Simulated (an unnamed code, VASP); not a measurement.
**One calculation of PtS2, two programs**

```
Pt S
1.0
     3.54131    0.00000    0.00000
    -1.77065    3.06686    0.00000
     0.00000    0.00000   32.00000
Pt S
1 2
Direct
  0.00000 0.00000 0.50000
  0.33333 0.66667 0.53881
  0.66667 0.33333 0.46119
```

Alike in both runs: functional PBE; dispersion D3(BJ); k mesh 9 × 9 × 1; occupations gaussian, width 0.02 eV; no spin polarisation.

The unnamed code relaxed the structure, and its values are those at the end. VASP's run is a single point on that final structure, the one shown.

```csv
,VASP,unnamed code
version,VASP 6.6.1,unnamed code
potentials or method,"VASP PAW PBE potentials, release 64 (Pt, S), cutoff 400 eV","scalar-relativistic, plane waves, PAW"
valence electrons in the cell,22,30
```

```tsv
	VASP	unnamed code	unnamed code less VASP
gap on the k mesh at the Fermi level (eV)	1.84	1.84	-0.003
least direct gap on the mesh (eV)	1.92	1.92	-0.004
rms of the force components (eV/Å)	0.019	0.000	-0.0186
```

VASP's potentials hold 22 valence electrons a cell and the unnamed code's 30, so a difference there can come from the potentials and not from the codes.

Spin-orbit coupling is off throughout.

Time and hardware:

- unnamed code: 36 s of wall time on 1 thread of an Arm Neoverse V2, started by `dft run input.yaml --threads 1 --pin off --max-ram 3072MiB --backend cpu --events-out ev --progress --plain --runs-dir out`.

Each run was timed once on a host shared with other jobs, which can slow it. The unnamed code's time covers its whole relaxation, of 8 steps. The unnamed code was a development build.
